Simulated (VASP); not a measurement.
**Al3Au: single point with PBEsol**

Crystal: Al3Au.

```
Au Al
1.0
    -1.91785    1.91785    3.83064
     1.91785   -1.91785    3.83064
     1.91785    1.91785   -3.83064
Au Al
1 3
Direct
  0.00000 0.00000 0.00000
  0.50000 0.50000 0.00000
  0.25000 0.75000 0.50000
  0.75000 0.25000 0.50000
```

```yaml
Program: VASP 6.6.1
Task: single point
Functional: PBEsol
Potentials_or_basis: VASP PAW PBE potentials, release 64 (Au, Al)
Cutoff: 520 eV
k_mesh: 9 × 9 × 9
Occupations: fermi-dirac, width 0.05 eV
Spin: no spin polarisation
Dipole_correction: no
Further_INCAR_settings: ALGO = Normal; EDIFF = 1e-06; NBANDS = 18
```

| Item | Value |
| --- | --- |
| Pressure | 19.9 GPa |
| Band gap on the k mesh | zero (bands 10 and 11 overlap by 3.08 eV) |

Levels at points of the mesh, in eV from the Fermi level:
| k point | band 8 | band 9 | band 10 | band 11 | band 12 | band 13 |
| --- | --- | --- | --- | --- | --- | --- |
| (0.00, 0.00, 0.00) | -0.26 | -0.26 | 0.44 | 0.71 | 1.01 | 1.01 |

It took 39 s on 1 thread of Intel(R) Xeon(R) 6975P-C (Granite Rapids), on a shared host, peak memory 0.24 GiB.

Caveat: the cell stands under pressure; the PAW data sets were made with another functional, which shifts forces and pressure a little; spin-orbit coupling is left out, which moves the levels of the heavy elements.
